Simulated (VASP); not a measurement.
Wanted: the native input for a VASP 6.6.1 run.

| Property | Result |
| --- | --- |
| Task | single point |
| Functional | PBE |
| Potentials or basis | VASP PAW PBE potentials, release 64 (Cd) |
| Cutoff | 520 eV |
| k mesh | 10 × 10 × 3 |
| Occupations | fermi-dirac, width 0.05 eV |
| Spin | no spin polarisation |
| Dipole correction | no |
| Further INCAR settings | ALGO = Fast; EDIFF = 1e-06; NBANDS = 32 |

The structure of Cd lies in POSCAR:

```
Cd
1.0
    3.0299260909      0.0000000000      0.0000000000
   -1.5149630455      2.6239929663      0.0000000000
    0.0000000000      0.0000000000     10.2178050297
Cd
4
Direct
    0.6666666667      0.3333333333      0.7500000000
    0.0000000000      0.0000000000      0.5000000000
    0.3333333333      0.6666666667      0.2500000000
    0.0000000000      0.0000000000      0.0000000000
```

One way to write it, as run:

INCAR

```
PREC = Accurate
ENCUT = 520
EDIFF = 1E-6
ISMEAR = -1
SIGMA = 0.05
LREAL = F
LASPH = T
NELM = 80
ALGO = Fast
ISIF = 2
LWAVE = F
LCHARG = F
GGA = PE
NBANDS = 32
```

KPOINTS

```
Automatic mesh
0
Gamma
  10 10 3
```

Potentials or basis: VASP PAW PBE potentials, release 64 (Cd).

Command:

```sh
$ cat potpaw_PBE.64/Cd/POTCAR > POTCAR
$ mpirun -np 1 vasp_std > vasp.out
```

Results of the run:

The pressure is 7.3 GPa. The band gap on the k mesh is zero (bands 24 and 25 overlap by 2.53 eV).

Caveat: the cell stands under pressure.

Run time: 95 s on 1 thread of Intel Xeon 8259CL (shared host), peak memory 0.22 GiB.
